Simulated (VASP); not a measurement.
## ScAl3N4: single point with r2SCAN

ScAl3N4:

```
Sc Al N
1.0
    -3.20861    0.00000    0.00000
     0.00000    5.60377   -0.00223
     1.60431   -2.79986   -5.03871
Sc Al N
1 3 4
Cartesian
  0.0000 1.8540 -0.0961
  -1.6043 4.6846 -0.0461
  -1.6043 0.9182 -2.5975
  0.0000 3.7569 -2.5330
  -1.6043 -0.9459 -2.9963
  0.0000 1.8866 -3.0410
  -1.6043 0.8349 -0.6222
  0.0000 3.8269 -0.5329
```

This cell differs from its parent crystal: atoms moved along the polar distortion.

| Quantity | Value |
| --- | --- |
| Program | VASP 6.6.1 |
| Task | single point |
| Functional | r2SCAN |
| Potentials or basis | VASP PAW PBE potentials, release 64 (Sc_sv, Al, N) |
| Cutoff | 520 eV |
| k mesh | 8 × 6 × 8 |
| Occupations | gaussian, width 0.01 eV |
| Spin | no spin polarisation |

| Quantity | Value |
| --- | --- |
| Pressure | 0.7 GPa |
| Largest force | 1.523 eV/Å |
| Band gap on the k mesh | 4.13 eV |

Forces in eV/Å, atoms in the order of the input:
```
Sc   0.000  0.080  0.715
Al   0.000  0.034  0.531
Al   0.000 -0.056  0.925
Al   0.000  0.000  0.878
N    0.000  0.048 -0.331
N    0.000  0.005 -0.565
N    0.000 -0.855 -1.260
N    0.000  0.744 -0.892
```

Stress tensor (GPa, compression positive):
```
 3.72  0.00  0.00
 0.00  3.81  0.28
 0.00  0.28 -5.56
```

Levels at points of the mesh, in eV from the valence-band top:
| k point | band 18 | band 19 | band 20 | band 21 | band 22 | band 23 |
| --- | --- | --- | --- | --- | --- | --- |
| (0.00, 0.00, 0.00) | -0.75 | -0.72 | 0.00 | 4.13 | 4.99 | 5.47 |
| (0.50, 0.00, 0.00) | -1.02 | -0.48 | -0.35 | 4.82 | 5.07 | 5.66 |
| (0.00, 0.50, 0.00) | -0.69 | -0.47 | -0.43 | 5.09 | 6.01 | 6.12 |
| (0.50, 0.50, 0.00) | -1.18 | -0.38 | -0.02 | 4.71 | 5.03 | 5.52 |
| (0.00, 0.00, 0.50) | -0.93 | -0.73 | -0.64 | 4.99 | 5.36 | 5.95 |
| (0.00, 0.50, 0.50) | -0.90 | -0.34 | -0.15 | 5.28 | 5.93 | 6.07 |

Run time: 30 min on 1 thread of Oxide Virtual Turin-like Processor (shared host), peak memory 0.38 GiB.

Caveat: the cell differs from its parent crystal (atoms moved along the polar distortion); the stress differs along the axes, from -6 to 4 GPa; the PAW data sets were made with another functional, which shifts forces and pressure a little. A k mesh can miss the band edges.
